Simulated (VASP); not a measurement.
B16As15 (a cell with a defect), 31 atoms in the cell. The cell holds a defect, 31 atoms: a = 8.330 Å, b = 8.330 Å, c = 8.330 Å, α = 109.47°, β = 109.47°, γ = 109.47°. 

| Quantity | Value |
| --- | --- |
| Program | VASP 6.6.1 |
| Task | single point |
| Functional | B3LYP |
| Potentials or basis | VASP PAW PBE potentials, release 64 (B, As) |
| Cutoff | 420 eV |
| k mesh | 1 × 1 × 1, shifted |
| Occupations | fermi-dirac, width 0.01 eV |
| Spin | no spin polarisation |
| Dipole correction | no |
| Grid for exact exchange (PRECFOCK) | Fast |
| Charge | -1 |
| Further INCAR settings | LREAL = Auto; ALGO = Normal; EDIFF = 1e-06; NBANDS = 82; NELECT = 124.0 |
| Share of exact exchange | 0.2 |

Potentials or basis: VASP PAW PBE potentials, release 64 (B, As).

Launch:

```bash
$ cat potpaw_PBE.64/B/POTCAR potpaw_PBE.64/As/POTCAR > POTCAR
$ cp INCAR.step1 INCAR
$ mpirun -np 1 vasp_std > vasp.out
$ cp INCAR.step2 INCAR
$ mpirun -np 1 vasp_std > vasp.out
```

Hardware: 1 thread of Intel Xeon 8259CL, on a shared host.

Question: Estimate the wall time of this run.

Answer: Wall time 44 min on 1 thread of Intel Xeon 8259CL (shared host), peak memory 0.49 GiB. Counts: k points 1.
